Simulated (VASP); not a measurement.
A run of VASP 6.6.1 is set up as follows.

File INCAR:

```
ALGO = Normal
EDIFF = 1E-6
ENCUT = 520
GGA = PE
ISIF = 2
ISMEAR = 0
LASPH = True
LCHARG = False
LREAL = False
LWAVE = False
NBANDS = 50
NELM = 60
PREC = Accurate
SIGMA = 0.1
```

Contents of KPOINTS:

```
k-points
0
Gamma
  4 4 1
```

File POSCAR:

```
SnO
1.0
    2.5000000000     -2.8600000000      0.0000000000
    2.5000000000      2.8600000000      0.0000000000
    0.0000000000      0.0000000000     11.1200000000
Sn O
4 4
Direct
    0.0000000000      0.0000000000      0.0000000000
    0.0000000000      0.0000000000      0.5000000000
    0.5590000000      0.4410000000      0.2540000000
    0.4410000000      0.5590000000      0.7540000000
    0.9300000000      0.4300000000      0.3800000000
    0.0700000000      0.5700000000      0.8800000000
    0.5700000000      0.0700000000      0.3800000000
    0.4300000000      0.9300000000      0.8800000000
```

Potentials or basis: VASP PAW PBE potentials, release 64 (Sn_d, O).

Run with:

```sh
$ cat potpaw_PBE.64/Sn_d/POTCAR potpaw_PBE.64/O/POTCAR > POTCAR
$ mpirun -np 1 vasp_std > vasp.out
```

**Question.** What does it give for the largest force?

**Answer.** 9.113 eV/Å.

**Question.** Estimate the band gap on the k mesh.

**Answer.** Zero (bands 40 and 41 overlap by 0.09 eV).

**Question.** What does it give for the pressure?

**Answer.** 10.2 GPa.

Forces on the atoms (eV/Å):
```
Sn   0.000  0.917 -1.174
Sn   0.000 -0.917 -1.174
Sn   0.000  2.270 -1.034
Sn   0.000 -2.270 -1.034
O    9.025 -0.605  1.104
O   -9.025  0.605  1.104
O   -9.025 -0.605  1.104
O    9.025  0.605  1.104
```

Caveat: the k points lie up to 0.57 Å⁻¹ apart; semilocal functionals underestimate gaps, and a narrow one can read as zero; spin-orbit coupling is left out, which moves the levels of the heavy elements; forces of over 1 eV/Å act on the atoms, so gaps and moduli don't describe the material at rest.

Timing: the PBE single point behind this (8 atoms in its input) needed 31 s of wall time on one MPI rank of Intel Xeon 6975P-C (Granite Rapids). The host was shared, so the time is rough.
